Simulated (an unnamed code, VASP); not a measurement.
## Si in VASP and in the unnamed code

The input INCAR:

```
ALGO = Normal ; EDIFF = 1E-7
ENCUT = 520 ; GGA = PE
ISIF = 2 ; ISMEAR = 0
LASPH = T ; LCHARG = T
LELF = T ; LREAL = F
LVHAR = T ; LWAVE = F
NBANDS = 16 ; NELM = 100
PREC = Accurate ; SIGMA = 0.05
```

KPOINTS

```
k-points
0
Gamma
  10 10 10
```

POSCAR

```
Si
1.0
   -3.3455832176      3.3455832176      1.9304179803
    3.3455832176     -3.3455832176      1.9304179803
    3.3455832176      3.3455832176     -1.9304179803
Si
4
Direct
    0.1604279169      0.1604279169      0.3572210152
    0.8032069017      0.8032069017      0.6427789848
    0.1967930983      0.8395720831      0.0000000000
    0.8395720831      0.1967930983      0.0000000000
```

Input for the unnamed code:

```yaml
crystal:
  lattice:
    - [-3.3455832176, 3.3455832176, 1.9304179803]
    - [3.3455832176, -3.3455832176, 1.9304179803]
    - [3.3455832176, 3.3455832176, -1.9304179803]
  atoms:
    - { symbol: Si, position: [0.1604279169, 0.1604279169, 0.3572210152] }
    - { symbol: Si, position: [0.8032069017, 0.8032069017, 0.6427789848] }
    - { symbol: Si, position: [0.1967930983, 0.8395720831, 0.0] }
    - { symbol: Si, position: [0.8395720831, 0.1967930983, 0.0] }
basis:
  ecutwfc: 420
kpoints:
  mp_grid: { grid: [10, 10, 10] }
hamiltonian:
  xc: pbe
  pseudopotentials: { kind: paw, paw: { folder: soft_1 } }
scf:
  occupations: { method: gaussian, width: 0.05 }
output:
  forces: true
  stress: true
  eigenvalues: true
```

Change from the starting cell: mode 4 frozen in at -0.070 Å, equal normal strain along x, y and z +0.0000.

Alike in both runs: task single point; functional PBE; k mesh 10 × 10 × 10; occupations gaussian, width 0.05 eV; no spin polarisation.

```csv
,VASP,unnamed code
version,VASP 6.6.1,unnamed code
potentials or method,"VASP PAW PBE potentials, release 64 (Si)","scalar-relativistic, plane waves, PAW"
plane-wave cutoff (eV),520,420
valence electrons in the cell,16,16
```

|  | VASP | unnamed code | unnamed code less VASP |
| --- | --- | --- | --- |
| gap on the k mesh at the Fermi level (eV) | 0.38 | 0.38 | 0.000 |
| least direct gap on the mesh (eV) | 0.54 | 0.54 | 0.000 |
| pressure (GPa) | -0.2 | -0.2 | +0.05 |
| traceless stress, the component that is largest in VASP (GPa) | 0.08 | 0.10 | +0.012 |
| rms of the force components (eV/Å) | 0.096 | 0.096 | -0.0005 |

Atom by atom the forces differ by 0.001 eV/Å (rms over components). With one functional, cell and mesh, what is left measures potentials, basis and numerics.

Time and hardware:

- unnamed code: 11 s of wall time on 1 thread of an Intel Xeon Platinum 8488C (Sapphire Rapids), started by `dft run input.yaml --threads 1 --pin off --max-ram 2048MiB --backend cpu --events-out ev --progress --plain --runs-dir out`.

Each time is that of a single run on a host shared with other jobs, which can slow it. A run may also have computed things that aren't shown. The unnamed code was a development build. These times show the scale of the cost.
